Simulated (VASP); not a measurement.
A run of VASP 6.6.1 is set up as follows.

INCAR

```
ALGO = Normal ; EDIFF = 1E-7
EDIFFG = -0.04 ; ENCUT = 500
GGA = PE ; GGA_COMPAT = False
IBRION = 2 ; ISIF = 3
ISMEAR = 0 ; LASPH = True
LCHARG = False ; LREAL = False
LWAVE = False ; NELM = 120
NELMIN = 4 ; NSW = 90
PREC = Accurate ; SIGMA = 0.1
```

The input KPOINTS:

```
k-points
0
Gamma
  6 6 6
```

Contents of POSCAR:

```
GaW
1.0
    3.4389123700      0.0000000000      0.0000000000
    0.0000000000      3.4389123700      0.0000000000
    0.0000000000      0.0000000000      3.4389123700
Ga W
1 1
Direct
    0.5000000000      0.5000000000      0.5000000000
    0.0000000000      0.0000000000      0.0000000000
```

Potentials or basis: VASP PAW PBE potentials, release 64 (Ga_d, W_sv).

The run is started by

```sh
$ cat potpaw_PBE.64/Ga_d/POTCAR potpaw_PBE.64/W_sv/POTCAR > POTCAR
$ mpirun -np 1 vasp_std > vasp.out
```

(1) Predict the relaxed volume.

(2) Estimate the relaxed cell.

(3) Predict the band gap on the k mesh.

## Answers

(1) 15.35 Å³/atom.

(2) a = 3.131 Å, b = 3.131 Å, c = 3.131 Å, α = 90.00°, β = 90.00°, γ = 90.00°.

(3) zero (an odd number of electrons rules out a gap without spin polarisation).

Caveat: the volume moved by over 15 % at a fixed basis, so the end points are rough; spin-orbit coupling is left out, which moves the levels of the heavy elements.

Run time: the PBE cell relaxation behind this (2 atoms in its input) took 89 s of wall time on one MPI rank of Intel Xeon 8481C. The host was shared with other jobs.
